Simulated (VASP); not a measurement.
TaTi4:

```
Ti Ta
1.0
     4.15443    0.00000    0.00000
     0.00000    4.15443    0.00000
     0.00000    0.00000    4.15443
Ti Ta
4 1
Cartesian
  0.8874 0.8874 0.8874
  3.2670 3.2670 0.8874
  3.2670 0.8874 3.2670
  0.8874 3.2670 3.2670
  2.0772 2.0772 2.0772
```

The cell was generated, and may not be a known phase.

```yaml
Program: VASP 6.6.1
Task: relaxation of cell and atoms
Functional: PBE
Potentials_or_basis: VASP PAW PBE potentials, release 64 (Ti_sv, Ta_pv)
Cutoff: 500 eV
k_mesh: 4 × 4 × 4
Occupations: gaussian, width 0.2 eV
Spin: no spin polarisation
```

At the start: pressure 54.3 GPa; volume 14.34 Å³/atom.

How do energy, volume and symmetry change on relaxing?

Over 8 steps the energy falls by 794.1 meV/atom and the volume is 19.46 Å³/atom (+35.7 %); space group P-43m (No. 215, to 0.1 Å) before and after.

The path:
| step | energy change (eV) | largest force (eV/Å) | pressure (GPa) | volume (Å³) |
| --- | --- | --- | --- | --- |
| 1 | 0.0000 | 4.7771 | 54.34 | 71.70 |
| 2 | -1.0834 | 1.7248 | -12.79 | 134.95 |
| 3 | -3.8525 | 1.1694 | 0.41 | 97.17 |
| 4 | -3.8653 | 1.0916 | 1.39 | 96.04 |
| 5 | -3.8696 | 1.0204 | 2.27 | 95.10 |
| 6 | -3.9641 | 0.0317 | -1.33 | 99.11 |
| 7 | -3.9658 | 0.1431 | -0.95 | 98.61 |
| 8 | -3.9703 | 0.0400 | 0.24 | 97.31 |

Final structure:
```
Ti Ta
1.0
     4.59964    0.00000    0.00000
     0.00000    4.59964    0.00000
     0.00000    0.00000    4.59964
Ti Ta
4 1
Direct
  0.20220 0.20220 0.20220
  0.79780 0.79780 0.20220
  0.79780 0.20220 0.79780
  0.20220 0.79780 0.79780
  0.50000 0.50000 0.50000
```

Caveat: the k points lie up to 0.34 Å⁻¹ apart in the final cell, too coarse for converged energies and pressures of a metal; the volume moved by over 15 % at a fixed basis, so the end points are rough; the relaxation stopped at a loose force limit of 0.08 eV/Å, so its end isn't a converged minimum.

Time and hardware: the PBE cell relaxation behind this (5 atoms in its input) took 3.9 min on one MPI rank of Intel Xeon (Emerald Rapids). Launch command: `mpirun -np 1 vasp_std > vasp.out`. The host was shared with other jobs, which can slow a run.
